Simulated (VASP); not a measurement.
Crystal: TaN.

```
Ta N
1.0
     0.00000    2.17900    2.17900
     2.17900    0.00000    2.17900
     2.17900    2.17900    0.00000
Ta N
1 1
Cartesian
  2.1790 2.1790 2.1790
  0.0000 0.0000 0.0000
```

Base run:

```yaml
Program: VASP 6.6.1
Functional: r2SCAN
Potentials_or_basis: VASP PAW PBE potentials, release 64 (Ta_pv, N)
Cutoff: 660 eV
k_mesh: 7 × 7 × 7
Occupations: gaussian, width 0.05 eV
Spin: collinear spin, ferromagnetic start
Starting_moments: "[0.94, 0.22] μB"
Fixed_moment: 2 μB
Hubbard_terms: Ta d U = 3.0 eV
```

Its results: pressure 52.1 GPa; site moments Ta +1.35; N +0.18 μB.

Question: The run is repeated on the same cell with these changes: fixed moment from 2 μB to 1.8 μB; moments at the start from [0.94, 0.22] to [0.85, 0.2]. What comes out?

Answer: Pressure 45.8 GPa; site moments Ta +1.22; N +0.16 μB.

Caveats: the cell stands under pressure; the PAW data sets were made with another functional, which shifts forces and pressure a little; the total moment is fixed, so each spin has its own Fermi level and the state may be an excited one.

Time and hardware: of two timed runs behind this (r2SCAN+U single point; inputs of 2 atoms), the shorter needed 47 s of wall time and the longer 2.6 min, on one MPI rank of Intel Xeon (Emerald Rapids) or Intel Xeon 8481C. Launch command: `mpirun -np 1 vasp_std > vasp.out`. The hosts were shared with other jobs, which can slow a run.
